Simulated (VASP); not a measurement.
# Be3CdTe4 (Cmmm) in VASP: single point with PBE

Aim: the single point of Be3CdTe4 with PBE.

Program: VASP 6.6.1. These are calculated values, not measurements. Logs are shortened: lines on timing, memory, paths and dates and some standing lists are left out, and cuts for length are marked.

### Step 1. The cell of the first run

The structure is orthorhombic, space group Cmmm (No. 65). The conventional cell has a = 7.002 Å, b = 7.270 Å, c = 7.538 Å, α = 90.00°, β = 90.00°, γ = 90.00°. Be (site symmetry mmm) has 2 Be at 2.22 Å within 2.9 Å. Within 2.9 Å of Be (site symmetry 2mm) lie 2 Be at 2.22 to 2.57 Å and 4 Te at 2.54 Å. Cd (site symmetry mmm) has 8 Te at 3.26 Å and 6 Be at 3.77 to 4.37 Å within 4.4 Å. Within 3.7 Å of Te (site symmetry 2) lie 4 Be at 2.54 to 3.05 Å and 2 Cd at 3.26 Å and 5 Te at 3.41 to 3.64 Å.

The cell was generated, and may not be a known phase.

### Step 2. Single point, PBE

The input, INCAR:

```
PREC     = Accurate       # precision mode
ENCUT    = 600            # plane-wave cutoff, eV
EDIFF    = 1E-6           # SCF threshold, eV
ISMEAR   = 0              # smearing method
SIGMA    = 0.2            # smearing width, eV
LREAL    = F              # projectors in reciprocal space
LASPH    = T              # aspherical terms in the spheres
NELM     = 120            # most SCF steps
ALGO     = Normal         # electronic algorithm
ISIF     = 2              # what is computed and relaxed
LWAVE    = F              # write WAVECAR
LCHARG   = T              # write CHGCAR
GGA      = PE             # functional
LELF     = T              # ELF
LVHAR    = T            
NBANDS   = 31             # bands
GGA_COMPAT= F
```

The input, KPOINTS:

```
Automatic mesh
0
Gamma
  3 3 3
```

The input, POSCAR:

```
Be3CdTe4
1.0
    3.5008813965     -3.6351072940      0.0000000000
    3.5008813965      3.6351072940      0.0000000000
    0.0000000000      0.0000000000      7.5383854876
Be Cd Te
3 1 4
Direct
    0.0000000000      0.0000000000      0.0000000000
    0.6831956460      0.6831956460      0.0000000000
    0.3168043540      0.3168043540      0.0000000000
    0.0000000000      0.0000000000      0.5000000000
    0.0000000000      0.5000000000      0.2264354800
    0.5000000000      0.0000000000      0.7735645200
    0.0000000000      0.5000000000      0.7735645200
    0.5000000000      0.0000000000      0.2264354800
```

Potentials or basis: VASP PAW PBE potentials, release 64 (Be, Cd, Te).

Command:

```console
$ cat potpaw_PBE.64/Be/POTCAR potpaw_PBE.64/Cd/POTCAR potpaw_PBE.64/Te/POTCAR > POTCAR
$ mpirun -np 1 vasp_std > vasp.out
```

OUTCAR:

```text
PREC = Accurate
   ENCUT = 600
   EDIFF = 1E-6
   ISMEAR = 0
   LREAL = F
   LASPH = T
   NELM = 120
   ISIF = 2
   GGA = PE

 ion  position               nearest neighbor table
   1  0.000  0.000  0.000-   2 2.22   3 2.22
   2  0.683  0.683  0.000-   1 2.22   5 2.54   6 2.54   7 2.54   8 2.54
   3  0.317  0.317  0.000-   1 2.22   5 2.54   6 2.54   7 2.54   8 2.54
   4  0.000  0.000  0.500-   5 3.26   6 3.26   7 3.26   8 3.26   5 3.26   7 3.26   6 3.26   8 3.26

   5  0.000  0.500  0.226-   2 2.54   3 2.54   4 3.26   4 3.26   7 3.41   8 3.50   8 3.50   8 3.64
                             8 3.64
   6  0.500  0.000  0.774-   2 2.54   3 2.54   4 3.26   4 3.26   8 3.41   7 3.50   7 3.50   7 3.64
                             7 3.64
   7  0.000  0.500  0.774-   2 2.54   3 2.54   4 3.26   4 3.26   5 3.41   6 3.50   6 3.50   6 3.64
                             6 3.64
   8  0.500  0.000  0.226-   2 2.54   3 2.54   4 3.26   4 3.26   6 3.41   5 3.50   5 3.50   5 3.64
                             5 3.64

  LATTYP: Found a base centered orthorhombic cell.
 ALAT       =     7.0017627930
 B/A-ratio  =     1.0383406012
 C/A-ratio  =     1.0766410846

  Lattice vectors:

 A1 = (   3.5008813965,  -3.6351072940,   0.0000000000)
 A2 = (   3.5008813965,   3.6351072940,   0.0000000000)
 A3 = (   0.0000000000,   0.0000000000,   7.5383854876)

Analysis of symmetry for initial positions (statically):
=====================================================================
 Subroutine PRICEL returns:
 Original cell was already a primitive cell.

 Routine SETGRP: Setting up the symmetry group for a
 base centered orthorhombic supercell.

 Subroutine GETGRP returns: Found  8 space group operations
 (whereof  8 operations were pure point group operations)
 out of a pool of  8 trial point group operations.

The static configuration has the point symmetry D_2h.

Analysis of symmetry for dynamics (positions and initial velocities):
=====================================================================
 Subroutine PRICEL returns:
 Original cell was already a primitive cell.

 Routine SETGRP: Setting up the symmetry group for a
 base centered orthorhombic supercell.

 Subroutine GETGRP returns: Found  8 space group operations
 (whereof  8 operations were pure point group operations)
 out of a pool of  8 trial point group operations.

The dynamic configuration has the point symmetry D_2h.

 Subroutine INISYM returns: Found  8 space group operations
 (whereof  8 operations are pure point group operations),
 and found     1 'primitive' translations

[... 96 lines left out ...]
   ISYM   =      2    0-nonsym 1-usesym 2-fastsym
   POTIM  = 0.5000    time-step for ionic-motion
   TEBEG  =    0.0;   TEEND  =   0.0 temperature during run
   PSTRESS=    0.0 pullay stress
   NELECT =      42.0000    total number of electrons
   NUPDOWN=      -1.0000    fix difference up-down
   EMIN   =  10.00;   EMAX   =-10.00  energy-range for DOS
   EFERMI =   0.00;   METHOD = LEGACY
   ISMEAR =     0;   SIGMA  =   0.20  broadening in eV -4-tet -1-fermi 0-gaus
   EFERMI_NEDOS =   21; number of points for ismear=-14 and -15
   IALGO  =     38    algorithm
   IMIX   =      4    mixing-type and parameters
     AMIX     =   0.40;   BMIX     =  1.00
     AMIX_MAG =   1.60;   BMIX_MAG =  1.00
  volume/ion in A,a.u.               =      23.98       161.85
  Fermi-wavevector in a.u.,A,eV,Ry     =   0.986636  1.864472 13.244598  0.973451
  Thomas-Fermi vector in A             =   2.118031
   LORBIT       =      0    0 simple, 1 ext, 2 COOP (PROOUT), +10 PAW based schemes
   GGA     = PE    functional components
   LHFCALC =     F    Hartree Fock is set to
   AEXX    =    0.0000 exact exchange contribution
   IVDW    =     0    specifies the selected vdW correction
   LEPSILON=     F    determine dielectric tensor
   LRPA    =     F    only Hartree local field effects (RPA)
 non-spin polarized calculation
 Gauss-broadening in eV      SIGMA  =   0.20
  energy-cutoff  :      600.00
  volume of cell :      191.87
 maximum number of plane-waves:      6430
   NGX = 21   NGY = 21   NGZ = 31

 number of electron      42.0000003 magnetization

 Free energy of the ion-electron system (eV)
  ---------------------------------------------------
  ext. energy  EPLUGINS =         0.00000000
  ---------------------------------------------------
  free energy    TOTEN  =       -21.99779521 eV

  energy without entropy =      -21.91285001  energy(sigma->0) =      -21.95532261

 E-fermi :   5.2376     XC(G=0):  -9.2923

 val. band max:        5.1190687159   @ k =   0.3333   0.3333   0.3333
 cond. band min:       5.2656136901   @ k =   0.3333   0.3333   0.0000
 fundamental gap:      0.1465449743
 Fermi energy:         5.2376237537

 k-point     1 :       0.0000    0.0000    0.0000
  band No.  band energies     occupation
      1      -7.7053      2.00000
      2      -6.5700      2.00000
      3      -5.6006      2.00000
      4      -4.4586      2.00000
      5      -3.3029      2.00000
      6      -3.2862      2.00000
[... 261 lines left out ...]
     30      10.3871      0.00000
     31      10.6826      0.00000

------------------------ aborting loop because EDIFF is reached ----------------------------------------

  FORCE on cell =-STRESS in cart. coord.  units (eV):
  Direction    XX          YY          ZZ          XY          YZ          ZX
  --------------------------------------------------------------------------------------
  -------------------------------------------------------------------------------------
  Total       -0.3301957      0.0516445      0.0459357     -0.0000000      0.0000000      0.0000000
  in kB       -2.7572686      0.4312523      0.3835820     -0.0000000      0.0000000      0.0000000
  external PRESSURE =      -0.6474781 kB  Pullay stress =       0.0000000 kB

 VOLUME and BASIS-vectors are now :
 -----------------------------------------------------------------------------
  energy-cutoff  :      600.00
  volume of cell :      191.87
      direct lattice vectors                 reciprocal lattice vectors
     3.500881397 -3.635107294  0.000000000     0.142821177 -0.137547522  0.000000000
     3.500881397  3.635107294  0.000000000     0.142821177  0.137547522  0.000000000
     0.000000000  0.000000000  7.538385488     0.000000000  0.000000000  0.132654399

 POSITION                                       TOTAL-FORCE (eV/Angst)
 -----------------------------------------------------------------------------------
      0.00000      0.00000      0.00000        -0.000000      0.000000      0.000000
      4.78357      0.00000      0.00000         0.020014      0.000000     -0.000000
      2.21819      0.00000      0.00000        -0.020014      0.000000      0.000000
      0.00000      0.00000      3.76919         0.000000      0.000000      0.000000
      1.75044      1.81755      1.70696         0.000000      0.000000     -0.007291
      1.75044     -1.81755      5.83143         0.000000     -0.000000      0.007291
      1.75044      1.81755      5.83143         0.000000     -0.000000      0.007291
      1.75044     -1.81755      1.70696         0.000000     -0.000000     -0.007291
 -----------------------------------------------------------------------------------
    total drift:                                0.000000     -0.000000      0.000000

  FREE ENERGIE OF THE ION-ELECTRON SYSTEM (eV)
  ---------------------------------------------------
  free  energy   TOTEN  =       -21.9977952098 eV

  energy  without entropy=      -21.9128500098  energy(sigma->0) =      -21.95532261
```

OSZICAR:

```text
N       E                     dE             d eps       ncg     rms          rms(c)
DAV:   1     0.212235464737E+03    0.21224E+03   -0.18295E+04   496   0.128E+03
DAV:   2    -0.717971456579E+01   -0.21942E+03   -0.20971E+03   590   0.231E+02
DAV:   3    -0.229152027274E+02   -0.15735E+02   -0.15389E+02   640   0.643E+01
DAV:   4    -0.232693267816E+02   -0.35412E+00   -0.35329E+00   635   0.919E+00
DAV:   5    -0.232784482558E+02   -0.91215E-02   -0.91205E-02   666   0.151E+00    0.137E+01
DAV:   6    -0.219992952242E+02    0.12792E+01   -0.42749E+00   552   0.109E+01    0.742E+00
DAV:   7    -0.220002145640E+02   -0.91934E-03   -0.59713E-01   566   0.330E+00    0.463E+00
DAV:   8    -0.219999994702E+02    0.21509E-03   -0.50556E-02   587   0.113E+00    0.786E-01
DAV:   9    -0.219976391247E+02    0.23603E-02   -0.95909E-03   566   0.434E-01    0.187E-01
DAV:  10    -0.219975917172E+02    0.47408E-04   -0.15953E-03   587   0.166E-01    0.168E-01
DAV:  11    -0.219977116065E+02   -0.11989E-03   -0.18722E-04   559   0.628E-02    0.426E-02
DAV:  12    -0.219977710257E+02   -0.59419E-04   -0.57824E-05   587   0.275E-02    0.121E-02
DAV:  13    -0.219977905396E+02   -0.19514E-04   -0.18362E-05   573   0.150E-02    0.187E-02
DAV:  14    -0.219977933822E+02   -0.28427E-05   -0.15014E-06   508   0.451E-03    0.968E-03
DAV:  15    -0.219977952076E+02   -0.18254E-05   -0.27079E-06   481   0.549E-03    0.113E-03
DAV:  16    -0.219977952098E+02   -0.22210E-08   -0.36027E-08   381   0.922E-04
   1 F= -.21997795E+02 E0= -.21955323E+02  d E =-.849452E-01
```

It took 65 s on 1 thread of Intel Xeon (Emerald Rapids), shared host; peak memory 0.32 GiB.

Results:

```
Free energy            : -21.9978 eV
Pressure               : -0.1 GPa
Largest force          : 0.020 eV/Å
Band gap on the k mesh : zero (bands 21 and 22 overlap by 0.60 eV)
```

Forces on the atoms (eV/Å):
```
Be   0.000  0.000  0.000
Be   0.020  0.000  0.000
Be  -0.020  0.000  0.000
Cd   0.000  0.000  0.000
Te   0.000  0.000 -0.007
Te   0.000  0.000  0.007
Te   0.000  0.000  0.007
Te   0.000  0.000 -0.007
```

Stress tensor (GPa, compression positive):
```
-0.28  0.00  0.00
 0.00  0.04  0.00
 0.00  0.00  0.04
```

Caveat: the k points lie up to 0.42 Å⁻¹ apart, too coarse for converged energies and pressures of a metal; semilocal functionals underestimate gaps, and a narrow one can read as zero; spin-orbit coupling is left out, which moves the levels of the heavy elements.

The gap in the log of VASP goes by the Fermi energy; the results here count the filled bands.